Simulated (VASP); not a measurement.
Wanted: the native input for a VASP 6.6.1 run.

```yaml
Task: single point
Functional: PBE
Potentials_or_basis: VASP PAW PBE potentials, release 64 (In_d, Sb, As)
Cutoff: 500 eV
k_mesh: 12 × 12 × 4
Occupations: fermi-dirac, width 0.1 eV
Spin: no spin polarisation
Dipole_correction: no
Further_INCAR_settings: ALGO = Normal; EDIFF = 1e-06; NBANDS = 36
```

The structure of In3Sb2As lies in POSCAR:

```
In3Sb2As
1.0
    4.5896861743      0.0000000000      0.0000000000
   -2.2948430871      3.9747848223      0.0000000000
    0.0000000000      0.0000000000     11.2418231000
In Sb As
3 2 1
Direct
    0.0000000000      0.0000000000      0.0121200000
    0.3333333333      0.6666666667      0.6672690000
    0.6666666667      0.3333333333      0.3211310000
    0.3333333333      0.6666666667      0.9217450000
    0.6666666667      0.3333333333      0.5770960000
    0.0000000000      0.0000000000      0.2506380000
```

These files were run (other wordings do the same):

INCAR

```
ALGO = Normal
EDIFF = 1E-6
ENCUT = 500
GGA = PE
GGA_COMPAT = False
ISIF = 2
ISMEAR = -1
LASPH = True
LCHARG = False
LREAL = False
LWAVE = False
NBANDS = 36
NELM = 120
PREC = Accurate
SIGMA = 0.1
```

KPOINTS

```
k-points
0
Gamma
  12 12 4
```

Potentials or basis: VASP PAW PBE potentials, release 64 (In_d, Sb, As).

The run is started by

```console
$ cat potpaw_PBE.64/In_d/POTCAR potpaw_PBE.64/Sb/POTCAR potpaw_PBE.64/As/POTCAR > POTCAR
$ mpirun -np 1 vasp_std > vasp.out
```

Results of the run:

* Pressure: 0.0 GPa
* Largest force: 0.014 eV/Å
* Band gap on the k mesh: zero (bands 27 and 28 overlap by 0.03 eV)

Caveat: semilocal functionals underestimate gaps, and a narrow one can read as zero; spin-orbit coupling is left out, which moves the levels of the heavy elements.

Run time: 9.5 min on 1 thread of Oxide Virtual Turin-like Processor (shared host), peak memory 0.58 GiB.
